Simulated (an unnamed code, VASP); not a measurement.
One calculation of SiNi2, two programs

```
Si Ni
1.0
     4.02433    0.00000    0.00000
    -2.01216    3.48517    0.00000
     0.00000    0.00000    5.12388
Si Ni
2 4
Direct
  0.33333 0.66667 0.75000
  0.66667 0.33333 0.25000
  0.00000 0.00000 0.00000
  0.00000 0.00000 0.50000
  0.33333 0.66667 0.25000
  0.66667 0.33333 0.75000
```

Change from the starting cell: equal strain along all axes, cell held, atoms relaxed: +4.0 %.

Alike in both runs: task single point; functional r2SCAN; k mesh 12 × 12 × 8; occupations gaussian, width 0.1 eV; no spin polarisation.

|  | VASP | unnamed code |
| --- | --- | --- |
| version | VASP 6.6.1 | unnamed code |
| potentials or method | VASP PAW PBE potentials, release 64 (Si, Ni) | scalar-relativistic, plane waves, PAW |
| plane-wave cutoff (eV) | 520 | 500 |
| valence electrons in the cell | 48 | 80 |

|  | VASP | unnamed code | unnamed code less VASP |
| --- | --- | --- | --- |
| gap on the k mesh at the Fermi level (eV) | none | none | - |
| pressure (GPa) | -20.0 | -20.3 | -0.29 |
| traceless stress, the component that is largest in VASP (GPa) | 2.33 | 2.42 | +0.087 |

VASP's potentials were made for PBE, not for r2SCAN. A gap of «none» marks a metal or a gap that the smearing closes. With one functional, cell and mesh, what is left measures potentials, basis and numerics. VASP's potentials hold 48 valence electrons a cell and the unnamed code's 80, so a difference there can come from the potentials and not from the codes.

Cost of the runs:

|  | VASP | unnamed code |
| --- | --- | --- |
| wall time | not given | 67 s |
| run on | 1 core | 1 thread |
| processor | Intel Xeon Platinum 8488C (Sapphire Rapids) | Arm Neoverse V2 |
| launch command | `mpirun -np 1 vasp_std > vasp.out` | `dft run input.yaml --threads 1 --pin off --max-ram 2560MiB --backend cpu --events-out ev --progress --plain --runs-dir out` |

Each run was timed once on a shared host, so it is rough. A time includes anything else that the run computed. The unnamed code was a development build. These times show the scale of the cost.
